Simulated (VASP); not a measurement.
# Ni (Fm-3m) in VASP: single point with PBEsol+D3(BJ)

Aim: the single point of Ni with PBEsol+D3(BJ).

Everything below comes from runs of VASP 6.6.1. Logs are shortened: lines on timing, memory, paths and dates and some standing lists are left out, and cuts for length are marked.

### Step 1. The cell of the first run

The structure is cubic, space group Fm-3m (No. 225). The conventional cell has a = 3.430 Å, b = 3.430 Å, c = 3.430 Å, α = 90.00°, β = 90.00°, γ = 90.00°. Within 3.2 Å of Ni (site symmetry m-3m) lie 12 Ni at 2.43 Å.

### Step 2. Single point, PBEsol+D3(BJ), collinear spin, ferromagnetic start

File INCAR:

```
SYSTEM = Ni
PREC = Accurate
ENCUT = 600
EDIFF = 1E-6
ISMEAR = 0
SIGMA = 0.1
LREAL = .FALSE.
LASPH = .TRUE.
NELM = 200
ALGO = Normal
ISIF = 2
LWAVE = .FALSE.
LCHARG = .TRUE.
ISPIN = 2
MAGMOM = 0.81
LORBIT = 11
LMAXMIX = 4
GGA = PS
IVDW = 12
LELF = .TRUE.
LVHAR = .TRUE.
NBANDS = 15
GGA_COMPAT = .FALSE.
```

File KPOINTS:

```
regular mesh
0
G
  20 20 20
  0 0 0
```

File POSCAR:

```
Ni
1.0
    0.0000000000      1.7150996288      1.7150996288
    1.7150996288      0.0000000000      1.7150996288
    1.7150996288      1.7150996288      0.0000000000
Ni
1
Direct
    0.0000000000      0.0000000000      0.0000000000
```

Potentials or basis: VASP PAW PBE potentials, release 64 (Ni).

Run with:

```console
> cat potpaw_PBE.64/Ni/POTCAR > POTCAR
> mpirun -np 1 vasp_std > vasp.out
```

OUTCAR:

```text
SYSTEM = Ni
   PREC = Accurate
   ENCUT = 600
   EDIFF = 1E-6
   ISMEAR = 0
   LREAL = .FALSE.
   LASPH = .TRUE.
   NELM = 200
   ISIF = 2
   ISPIN = 2
   LORBIT = 11
   GGA = PS
   IVDW = 12
 IVDW          = 12

 ion  position               nearest neighbor table
   1  0.000  0.000  0.000-

  LATTYP: Found a face centered cubic cell.
 ALAT       =     3.4301992576

  Lattice vectors:

 A1 = (   0.0000000000,   1.7150996288,   1.7150996288)
 A2 = (   1.7150996288,   0.0000000000,   1.7150996288)
 A3 = (   1.7150996288,   1.7150996288,   0.0000000000)

Analysis of symmetry for initial positions (statically):
=====================================================================
 Subroutine PRICEL returns:
 Original cell was already a primitive cell.

 Routine SETGRP: Setting up the symmetry group for a
 face centered cubic supercell.

 Subroutine GETGRP returns: Found 48 space group operations
 (whereof 48 operations were pure point group operations)
 out of a pool of 48 trial point group operations.

The static configuration has the point symmetry O_h .

Analysis of symmetry for dynamics (positions and initial velocities):
=====================================================================
 Subroutine PRICEL returns:
 Original cell was already a primitive cell.

 Routine SETGRP: Setting up the symmetry group for a
 face centered cubic supercell.

 Subroutine GETGRP returns: Found 48 space group operations
 (whereof 48 operations were pure point group operations)
 out of a pool of 48 trial point group operations.

The dynamic configuration has the point symmetry O_h .

Analysis of structural, dynamic, and magnetic symmetry:
=====================================================================
 Subroutine PRICEL returns:
 Original cell was already a primitive cell.

 Routine SETGRP: Setting up the symmetry group for a
 face centered cubic supercell.

 Subroutine GETGRP returns: Found 48 space group operations
 (whereof 48 operations were pure point group operations)
 out of a pool of 48 trial point group operations.

The overall configuration has the point symmetry O_h .

 Subroutine INISYM returns: Found 48 space group operations
 (whereof 48 operations are pure point group operations),
 and found     1 'primitive' translations

----------------------------------------------------------------------------------------

                                     Primitive cell

  volume of cell :      10.0902

  direct lattice vectors                    reciprocal lattice vectors
     0.000000000  1.715099629  1.715099629    -0.291528254  0.291528254  0.291528254
     1.715099629  0.000000000  1.715099629     0.291528254 -0.291528254  0.291528254
     1.715099629  1.715099629  0.000000000     0.291528254  0.291528254 -0.291528254

  length of vectors
     2.425517156  2.425517156  2.425517156     0.504941748  0.504941748  0.504941748

  position of ions in fractional coordinates (direct lattice)
     0.000000000  0.000000000  0.000000000

  ion indices of the primitive-cell ions
   primitive index   ion index
                 1           1

----------------------------------------------------------------------------------------

 KPOINTS: regular mesh

Automatic generation of k-mesh.
 Grid dimensions read from file:
 generate k-points for:   20   20   20

 Generating k-lattice:

  Cartesian coordinates                     Fractional coordinates (reciprocal lattice)
    -0.014576413  0.014576413  0.014576413     0.050000000  0.000000000  0.000000000
     0.014576413 -0.014576413  0.014576413     0.000000000  0.050000000  0.000000000
     0.014576413  0.014576413 -0.014576413     0.000000000  0.000000000  0.050000000

  Length of vectors
     0.025247087  0.025247087  0.025247087

  Shift w.r.t. Gamma in fractional coordinates (k-lattice)
     0.000000000  0.000000000  0.000000000

 Subroutine IBZKPT returns following result:
 ===========================================

 Found    256 irreducible k-points:

 Following reciprocal coordinates:
            Coordinates               Weight
  0.000000  0.000000  0.000000      1.000000
  0.050000  0.000000  0.000000      8.000000
  0.100000  0.000000  0.000000      8.000000
  0.150000  0.000000  0.000000      8.000000
  0.200000  0.000000  0.000000      8.000000
  0.250000  0.000000  0.000000      8.000000
[... 16 lines left out ...]
 -0.400000  0.050000  0.000000     24.000000
 -0.350000  0.050000  0.000000     24.000000
 [... further k-points ...]
   k-points           NKPTS =    256   k-points in BZ     NKDIM =    256   number of bands    NBANDS=     15
   number of dos      NEDOS =    301   number of ions     NIONS =      1
   total plane-waves  NPLWV =   8000
   dimension x,y,z NGX =    20 NGY =   20 NGZ =   20
   dimension x,y,z NGXF=    40 NGYF=   40 NGZF=   40
   ions per type =               1
   NGX,Y,Z   is equivalent  to a cutoff of  13.71, 13.71, 13.71 a.u.
   NGXF,Y,Z  is equivalent  to a cutoff of  27.42, 27.42, 27.42 a.u.
 SYSTEM =  Ni
   PREC   = accura    normal or accurate (medium, high low for compatibility)
   ISTART =      0    job   : 0-new  1-cont  2-samecut
   ICHARG =      2    charge: 1-file 2-atom 10-const
   ISPIN  =      2    spin polarized calculation?
   LNONCOLLINEAR =      F non collinear calculations
   LSORBIT =      F    spin-orbit coupling
   LASPH  =      T    aspherical Exc in radial PAW
   ENCUT  =  600.0 eV  44.10 Ry    6.64 a.u.   4.84  4.84  4.84*2*pi/ulx,y,z
   NELM   =    200;   NELMIN=  2; NELMDL= -5     # of ELM steps
   EDIFF  = 0.1E-05   stopping-criterion for ELM
   LREAL  =      F    real-space projection
   EDIFFG = 0.1E-04   stopping-criterion for IOM
   NSW    =      0    number of steps for IOM
   IBRION =     -1    ionic relax: 0-MD 1-quasi-New 2-CG
   NFREE  =      0    steps in history (QN), initial steepest desc. (CG)
   ISIF   =      2    stress and relaxation
   ISYM   =      2    0-nonsym 1-usesym 2-fastsym
   POTIM  = 0.5000    time-step for ionic-motion
   TEBEG  =    0.0;   TEEND  =   0.0 temperature during run
   PSTRESS=    0.0 pullay stress
   NELECT =      10.0000    total number of electrons
   NUPDOWN=      -1.0000    fix difference up-down
   EMIN   =  10.00;   EMAX   =-10.00  energy-range for DOS
   EFERMI =   0.00;   METHOD = LEGACY
   ISMEAR =     0;   SIGMA  =   0.10  broadening in eV -4-tet -1-fermi 0-gaus
   EFERMI_NEDOS =   21; number of points for ismear=-14 and -15
   IALGO  =     38    algorithm
   IMIX   =      4    mixing-type and parameters
     AMIX     =   0.40;   BMIX     =  1.00
     AMIX_MAG =   1.60;   BMIX_MAG =  1.00
  volume/ion in A,a.u.               =      10.09        68.09
  Fermi-wavevector in a.u.,A,eV,Ry     =   1.632208  3.084426 36.247317  2.664103
  Thomas-Fermi vector in A             =   2.724217
   LORBIT       =     11    0 simple, 1 ext, 2 COOP (PROOUT), +10 PAW based schemes
   GGA     = PS    functional components
   LHFCALC =     F    Hartree Fock is set to
   AEXX    =    0.0000 exact exchange contribution
   IVDW    =    12    specifies the selected vdW correction
   LEPSILON=     F    determine dielectric tensor
   LRPA    =     F    only Hartree local field effects (RPA)
 spin polarized calculation
 Gauss-broadening in eV      SIGMA  =   0.10
  energy-cutoff  :      600.00
  volume of cell :       10.09
 maximum number of plane-waves:       345
   NGX =  9   NGY =  9   NGZ =  9

 number of electron      10.0000000 magnetization       0.8100000

 number of electron       9.9999992 magnetization       0.6184093

 Free energy of the ion-electron system (eV)
  ---------------------------------------------------
  ext. energy  EPLUGINS =         0.00000000
  ---------------------------------------------------
  free energy    TOTEN  =        -6.13363070 eV

  energy without entropy =       -6.12545995  energy(sigma->0) =       -6.12954532

 E-fermi :  10.2952     XC(G=0): -13.8890

 val. band max:       10.2946899640   @ k =   0.4000   0.0000   0.0000
 cond. band min:      10.2961964904   @ k =   0.4500   0.1500   0.0500
 fundamental gap:      0.0015065264
 Fermi energy:        10.2951551795

 spin component 1

 k-point     1 :       0.0000    0.0000    0.0000
  band No.  band energies     occupation
      1       0.6957      1.00000
      2       7.6679      1.00000
      3       7.6679      1.00000
      4       7.6679      1.00000
      5       8.9687      1.00000
      6       8.9687      1.00000
      7      34.6283      0.00000
      8      39.0634      0.00000
      9      39.0634      0.00000
     10      39.0634      0.00000
     11      42.2604      0.00000
     12      42.2604      0.00000
     13      42.2604      0.00000
     14      45.0865      0.00000
[... 401 lines left out ...]
      2       7.7485      1.00000
      3       7.8096      1.00000
      4       7.9062      1.00000
      5       9.3550      1.00000
      6       9.7377      1.00000
      7      20.0272      0.00000
      8      32.7662      0.00000
      9      35.3850      0.00000
     10      37.5785      0.00000
     11      39.4171      0.00000
     12      41.3504      0.00000
     13      45.9317      0.00000
     14      52.9077      0.00000
     15      53.9806      0.00000

 [... further k-points ...]

 spin component 2

 k-point     1 :       0.0000    0.0000    0.0000
  band No.  band energies     occupation
      1       0.6901      1.00000
      2       8.3812      1.00000
      3       8.3812      1.00000
      4       8.3812      1.00000
      5       9.5745      1.00000
      6       9.5745      1.00000
      7      34.5271      0.00000
      8      39.0617      0.00000
      9      39.0617      0.00000
     10      39.0617      0.00000
     11      42.3885      0.00000
     12      42.3885      0.00000
     13      42.3885      0.00000
     14      45.0038      0.00000
[... 401 lines left out ...]
      2       8.2513      1.00000
      3       8.3807      1.00000
      4       8.4332      1.00000
      5      10.0696      0.99929
      6      10.4213      0.03716
      7      20.2910      0.00000
      8      32.7535      0.00000
      9      35.4283      0.00000
     10      37.6918      0.00000
     11      39.4845      0.00000
     12      41.4033      0.00000
     13      46.0299      0.00000
     14      53.0052      0.00000
     15      54.5524      0.00000

 [... further k-points ...]

------------------------ aborting loop because EDIFF is reached ----------------------------------------

 Edisp (eV)   -0.45009

 E8    (eV) :    -0.2950

  FORCE on cell =-STRESS in cart. coord.  units (eV):
  Direction    XX          YY          ZZ          XY          YZ          ZX
  --------------------------------------------------------------------------------------
  -------------------------------------------------------------------------------------
  Total      -0.02419    -0.02419    -0.02419     0.00000     0.00000     0.00000
  in kB      -3.84119    -3.84119    -3.84119     0.00000     0.00000     0.00000
  external pressure =       -3.84 kB  Pullay stress =        0.00 kB

 VOLUME and BASIS-vectors are now :
 -----------------------------------------------------------------------------
  energy-cutoff  :      600.00
  volume of cell :       10.09
      direct lattice vectors                 reciprocal lattice vectors
     0.000000000  1.715099629  1.715099629    -0.291528254  0.291528254  0.291528254
     1.715099629  0.000000000  1.715099629     0.291528254 -0.291528254  0.291528254
     1.715099629  1.715099629  0.000000000     0.291528254  0.291528254 -0.291528254

 POSITION                                       TOTAL-FORCE (eV/Angst)
 -----------------------------------------------------------------------------------
      0.00000      0.00000      0.00000        -0.000000      0.000000      0.000000
 -----------------------------------------------------------------------------------
    total drift:                                0.000000      0.000000      0.000000

  FREE ENERGIE OF THE ION-ELECTRON SYSTEM (eV)
  ---------------------------------------------------
  free  energy   TOTEN  =        -6.5837220823 eV

  energy  without entropy=       -6.5755513330  energy(sigma->0) =       -6.57963671

 total charge

# of ion       s       p       d       tot
------------------------------------------
    1        0.535   0.574   8.350   9.459

 magnetization (x)

# of ion       s       p       d       tot
------------------------------------------
    1       -0.006  -0.024   0.652   0.622
```

It took 96 s on 1 thread of Intel Xeon (Emerald Rapids), shared host; peak memory 0.2 GiB.

What came out:

* Free energy: -6.5837 eV
* Pressure: -0.4 GPa
* Net moment: 0.62 μB per cell
* Site moments: Ni +0.62 μB
* Valence electrons inside the program's atomic spheres: Ni 9.46
* Dispersion energy per atom: -0.450 eV

Caveat: the PAW data sets were made with another functional, which shifts forces and pressure a little.
